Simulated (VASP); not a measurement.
# B2Ru3 (Fd-3m) in VASP: single point with PBE

Aim: the single point of B2Ru3 with PBE.

Everything below comes from runs of VASP 6.6.1. Logs are shortened: lines on timing, memory, paths and dates and some standing lists are left out, and cuts for length are marked.

### 1 The cell of the first run

Symmetry: Fd-3m, No. 227, cubic system. The conventional cell has a = 8.318 Å, b = 8.318 Å, c = 8.318 Å, α = 90.00°, β = 90.00°, γ = 90.00°. Within 2.4 Å of B (site symmetry -3m) lie 2 Ru at 1.80 Å. Within 3.9 Å of Ru (site symmetry -3m) lie 6 B at 2.94 Å and 12 Ru at 2.94 to 3.45 Å. Within 2.4 Å of Ru (site symmetry -43m) lie 4 B at 1.80 Å.

The cell was generated, and may not be a known phase.

### 2 Single point, PBE

Input file INCAR:

```
PREC     = Accurate       # precision mode
ENCUT    = 500            # plane-wave cutoff, eV
EDIFF    = 1E-6           # SCF threshold, eV
ISMEAR   = 0              # smearing method
SIGMA    = 0.2            # smearing width, eV
LREAL    = False          # projectors in reciprocal space
LASPH    = True           # aspherical terms in the spheres
NELM     = 120            # most SCF steps
ALGO     = Normal         # electronic algorithm
ISIF     = 2              # what is computed and relaxed
LWAVE    = False          # write WAVECAR
LCHARG   = False          # write CHGCAR
GGA      = PE             # functional
NBANDS   = 59             # bands
GGA_COMPAT= False
```

Input file KPOINTS:

```
Automatic mesh
0
Gamma
  4 4 4
```

Input file POSCAR:

```
B2Ru3
1.0
    0.0000000000      4.1589228080      4.1589228080
    4.1589228080      0.0000000000      4.1589228080
    4.1589228080      4.1589228080      0.0000000000
B Ru
4 6
Direct
    0.6250000000      0.6250000000      0.6250000000
    0.6250000000      0.6250000000      0.1250000000
    0.6250000000      0.1250000000      0.6250000000
    0.1250000000      0.6250000000      0.6250000000
    0.1250000000      0.1250000000      0.1250000000
    0.1250000000      0.1250000000      0.6250000000
    0.1250000000      0.6250000000      0.1250000000
    0.6250000000      0.1250000000      0.1250000000
    0.7500000000      0.7500000000      0.7500000000
    0.5000000000      0.5000000000      0.5000000000
```

Potentials or basis: VASP PAW PBE potentials, release 64 (B, Ru_pv).

On the command line:

```sh
> cat potpaw_PBE.64/B/POTCAR potpaw_PBE.64/Ru_pv/POTCAR > POTCAR
> mpirun -np 1 vasp_std > vasp.out
```

OUTCAR:

```text
PREC = Accurate
   ENCUT = 500
   EDIFF = 1E-6
   ISMEAR = 0
   LREAL = False
   LASPH = True
   NELM = 120
   ISIF = 2
   GGA = PE

 ion  position               nearest neighbor table
   1  0.625  0.625  0.625-   9 1.80  10 1.80
   2  0.625  0.625  0.125-   9 1.80  10 1.80
   3  0.625  0.125  0.625-   9 1.80  10 1.80
   4  0.125  0.625  0.625-   9 1.80  10 1.80
   5  0.125  0.125  0.125-   6 2.94   7 2.94   8 2.94   6 2.94   7 2.94   8 2.94
   6  0.125  0.125  0.625-   5 2.94   5 2.94   7 2.94   8 2.94   7 2.94   8 2.94
   7  0.125  0.625  0.125-   5 2.94   6 2.94   5 2.94   6 2.94   8 2.94   8 2.94
   8  0.625  0.125  0.125-   5 2.94   6 2.94   7 2.94   5 2.94   6 2.94   7 2.94
   9  0.750  0.750  0.750-   1 1.80   2 1.80   3 1.80   4 1.80
  10  0.500  0.500  0.500-   1 1.80   2 1.80   3 1.80   4 1.80

  LATTYP: Found a face centered cubic cell.
 ALAT       =     8.3178456160

  Lattice vectors:

 A1 = (   0.0000000000,   4.1589228080,   4.1589228080)
 A2 = (   4.1589228080,   0.0000000000,   4.1589228080)
 A3 = (   4.1589228080,   4.1589228080,   0.0000000000)

Analysis of symmetry for initial positions (statically):
=====================================================================
 Subroutine PRICEL returns:
 Original cell was already a primitive cell.

 Routine SETGRP: Setting up the symmetry group for a
 face centered cubic supercell.

 Subroutine GETGRP returns: Found 48 space group operations
 (whereof 24 operations were pure point group operations)
 out of a pool of 48 trial point group operations.

The static configuration has the point symmetry T_d .
 The point group associated with its full space group is O_h .

Analysis of symmetry for dynamics (positions and initial velocities):
=====================================================================
 Subroutine PRICEL returns:
 Original cell was already a primitive cell.

 Routine SETGRP: Setting up the symmetry group for a
 face centered cubic supercell.

 Subroutine GETGRP returns: Found 48 space group operations
 (whereof 24 operations were pure point group operations)
 out of a pool of 48 trial point group operations.

The dynamic configuration has the point symmetry T_d .
 The point group associated with its full space group is O_h .

 Subroutine INISYM returns: Found 48 space group operations
 (whereof 24 operations are pure point group operations),
 and found     1 'primitive' translations

----------------------------------------------------------------------------------------

                                     Primitive cell

  volume of cell :     143.8708

  direct lattice vectors                    reciprocal lattice vectors
     0.000000000  4.158922808  4.158922808    -0.120223438  0.120223438  0.120223438
     4.158922808  0.000000000  4.158922808     0.120223438 -0.120223438  0.120223438
     4.158922808  4.158922808  0.000000000     0.120223438  0.120223438 -0.120223438

  length of vectors
     5.881605040  5.881605040  5.881605040     0.208233104  0.208233104  0.208233104

  position of ions in fractional coordinates (direct lattice)
     0.625000000  0.625000000  0.625000000
     0.625000000  0.625000000  0.125000000
     0.625000000  0.125000000  0.625000000
     0.125000000  0.625000000  0.625000000
     0.125000000  0.125000000  0.125000000
     0.125000000  0.125000000  0.625000000
     0.125000000  0.625000000  0.125000000
     0.625000000  0.125000000  0.125000000
     0.750000000  0.750000000  0.750000000
     0.500000000  0.500000000  0.500000000

  ion indices of the primitive-cell ions
   primitive index   ion index
                 1           1
                 2           2
                 3           3
                 4           4
                 5           5
                 6           6
                 7           7
                 8           8
                 9           9
                10          10

----------------------------------------------------------------------------------------

 KPOINTS: Automatic mesh

Automatic generation of k-mesh.
 Grid dimensions read from file:
 generate k-points for:    4    4    4

 Generating k-lattice:

  Cartesian coordinates                     Fractional coordinates (reciprocal lattice)
    -0.030055860  0.030055860  0.030055860     0.250000000  0.000000000  0.000000000
     0.030055860 -0.030055860  0.030055860     0.000000000  0.250000000  0.000000000
     0.030055860  0.030055860 -0.030055860     0.000000000  0.000000000  0.250000000

  Length of vectors
     0.052058276  0.052058276  0.052058276

  Shift w.r.t. Gamma in fractional coordinates (k-lattice)
     0.000000000  0.000000000  0.000000000

 Subroutine IBZKPT returns following result:
 ===========================================

 Found      8 irreducible k-points:

 Following reciprocal coordinates:
            Coordinates               Weight
  0.000000  0.000000  0.000000      1.000000
  0.250000  0.000000  0.000000      8.000000
  0.500000  0.000000  0.000000      4.000000
  0.250000  0.250000  0.000000      6.000000
  0.500000  0.250000  0.000000     24.000000
 -0.250000  0.250000  0.000000     12.000000
  0.500000  0.500000  0.000000      3.000000
 -0.250000  0.500000  0.250000      6.000000
   k-points           NKPTS =      8   k-points in BZ     NKDIM =      8   number of bands    NBANDS=     59
   number of dos      NEDOS =    301   number of ions     NIONS =     10
   total plane-waves  NPLWV = 110592
   dimension x,y,z NGX =    48 NGY =   48 NGZ =   48
   dimension x,y,z NGXF=    96 NGYF=   96 NGZF=   96
   ions per type =               4   6
   NGX,Y,Z   is equivalent  to a cutoff of  13.57, 13.57, 13.57 a.u.
   NGXF,Y,Z  is equivalent  to a cutoff of  27.13, 27.13, 27.13 a.u.
 SYSTEM =  unknown system
   PREC   = accura    normal or accurate (medium, high low for compatibility)
   ISTART =      0    job   : 0-new  1-cont  2-samecut
   ICHARG =      2    charge: 1-file 2-atom 10-const
   ISPIN  =      1    spin polarized calculation?
   LNONCOLLINEAR =      F non collinear calculations
   LSORBIT =      F    spin-orbit coupling
   LASPH  =      T    aspherical Exc in radial PAW
   ENCUT  =  500.0 eV  36.75 Ry    6.06 a.u.  10.72 10.72 10.72*2*pi/ulx,y,z
   NELM   =    120;   NELMIN=  2; NELMDL= -5     # of ELM steps
   EDIFF  = 0.1E-05   stopping-criterion for ELM
   LREAL  =      F    real-space projection
   EDIFFG = 0.1E-04   stopping-criterion for IOM
   NSW    =      0    number of steps for IOM
   IBRION =     -1    ionic relax: 0-MD 1-quasi-New 2-CG
   NFREE  =      0    steps in history (QN), initial steepest desc. (CG)
   ISIF   =      2    stress and relaxation
   ISYM   =      2    0-nonsym 1-usesym 2-fastsym
   POTIM  = 0.5000    time-step for ionic-motion
   TEBEG  =    0.0;   TEEND  =   0.0 temperature during run
   PSTRESS=    0.0 pullay stress
   NELECT =      96.0000    total number of electrons
   NUPDOWN=      -1.0000    fix difference up-down
   EMIN   =  10.00;   EMAX   =-10.00  energy-range for DOS
   EFERMI =   0.00;   METHOD = LEGACY
   ISMEAR =     0;   SIGMA  =   0.20  broadening in eV -4-tet -1-fermi 0-gaus
   EFERMI_NEDOS =   21; number of points for ismear=-14 and -15
   IALGO  =     38    algorithm
   IMIX   =      4    mixing-type and parameters
     AMIX     =   0.40;   BMIX     =  1.00
     AMIX_MAG =   1.60;   BMIX_MAG =  1.00
  volume/ion in A,a.u.               =      14.39        97.09
  Fermi-wavevector in a.u.,A,eV,Ry     =   1.430565  2.703377 27.844559  2.046517
  Thomas-Fermi vector in A             =   2.550397
   LORBIT       =      0    0 simple, 1 ext, 2 COOP (PROOUT), +10 PAW based schemes
   GGA     = PE    functional components
   LHFCALC =     F    Hartree Fock is set to
   AEXX    =    0.0000 exact exchange contribution
   IVDW    =     0    specifies the selected vdW correction
   LEPSILON=     F    determine dielectric tensor
   LRPA    =     F    only Hartree local field effects (RPA)
 non-spin polarized calculation
 Gauss-broadening in eV      SIGMA  =   0.20
  energy-cutoff  :      500.00
  volume of cell :      143.87
 maximum number of plane-waves:      3695
 NGX is ok and might be reduce to    48

 number of electron      96.0000007 magnetization

 Free energy of the ion-electron system (eV)
  ---------------------------------------------------
  ext. energy  EPLUGINS =         0.00000000
  ---------------------------------------------------
  free energy    TOTEN  =       -68.32411884 eV

  energy without entropy =      -67.96960904  energy(sigma->0) =      -68.14686394

 E-fermi :   7.4470     XC(G=0): -11.8962

 val. band max:        7.4409348985   @ k =  -0.2500   0.2500   0.0000
 cond. band min:       7.4864319117   @ k =   0.5000   0.2500   0.0000
 fundamental gap:      0.0454970132
 Fermi energy:         7.4470180235

 k-point     1 :       0.0000    0.0000    0.0000
  band No.  band energies     occupation
      1     -35.3806      2.00000
      2     -35.3806      2.00000
      3     -35.3806      2.00000
      4     -35.3619      2.00000
      5     -35.3619      2.00000
      6     -35.3619      2.00000
[... 51 lines left out ...]
     58      10.0823      0.00000
     59      10.0823      0.00000

 k-point     2 :       0.2500    0.0000    0.0000
  band No.  band energies     occupation
      1     -35.3793      2.00000
      2     -35.3793      2.00000
      3     -35.3771      2.00000
      4     -35.3650      2.00000
      5     -35.3635      2.00000
      6     -35.3635      2.00000
[... 361 lines left out ...]
     58      11.3201      0.00000
     59      12.0367      0.00000

 k-point     8 :      -0.2500    0.5000    0.2500
  band No.  band energies     occupation
      1     -35.3755      2.00000
      2     -35.3755      2.00000
      3     -35.3714      2.00000
      4     -35.3714      2.00000
      5     -35.3667      2.00000
      6     -35.3667      2.00000
[... 51 lines left out ...]
     58      11.5107      0.00000
     59      11.7855      0.00000

------------------------ aborting loop because EDIFF is reached ----------------------------------------

  FORCE on cell =-STRESS in cart. coord.  units (eV):
  Direction    XX          YY          ZZ          XY          YZ          ZX
  --------------------------------------------------------------------------------------
  -------------------------------------------------------------------------------------
  Total        0.2767387      0.2767387      0.2767387      0.0000000      0.0000000      0.0000000
  in kB        3.0818245      3.0818245      3.0818245      0.0000000      0.0000000      0.0000000
  external PRESSURE =       3.0818245 kB  Pullay stress =       0.0000000 kB

 VOLUME and BASIS-vectors are now :
 -----------------------------------------------------------------------------
  energy-cutoff  :      500.00
  volume of cell :      143.87
      direct lattice vectors                 reciprocal lattice vectors
     0.000000000  4.158922808  4.158922808    -0.120223438  0.120223438  0.120223438
     4.158922808  0.000000000  4.158922808     0.120223438 -0.120223438  0.120223438
     4.158922808  4.158922808  0.000000000     0.120223438  0.120223438 -0.120223438

 POSITION                                       TOTAL-FORCE (eV/Angst)
 -----------------------------------------------------------------------------------
      5.19865      5.19865      5.19865        -0.000000     -0.000000     -0.000000
      3.11919      3.11919      5.19865        -0.000000     -0.000000      0.000000
      3.11919      5.19865      3.11919        -0.000000     -0.000000     -0.000000
      5.19865      3.11919      3.11919        -0.000000     -0.000000      0.000000
      1.03973      1.03973      1.03973        -0.000000     -0.000000      0.000000
      3.11919      3.11919      1.03973        -0.000000     -0.000000     -0.000000
      3.11919      1.03973      3.11919        -0.000000     -0.000000      0.000000
      1.03973      3.11919      3.11919        -0.000000     -0.000000     -0.000000
      6.23838      6.23838      6.23838        -0.000000     -0.000000     -0.000000
      4.15892      4.15892      4.15892         0.000000      0.000000      0.000000
 -----------------------------------------------------------------------------------
    total drift:                                0.000000      0.000000      0.000000

  FREE ENERGIE OF THE ION-ELECTRON SYSTEM (eV)
  ---------------------------------------------------
  free  energy   TOTEN  =       -68.3241188369 eV

  energy  without entropy=      -67.9696090375  energy(sigma->0) =      -68.14686394
```

Run time: 84 s. Hardware: 1 thread of Intel Xeon 8481C, shared host; peak memory 0.33 GiB.

What came out:

```yaml
Free_energy: -68.3241 eV
Pressure: 0.3 GPa
Band_gap_on_the_k_mesh: zero (bands 48 and 49 overlap by 0.04 eV)
```

The gap in the log of VASP goes by the Fermi energy; the results here count the filled bands.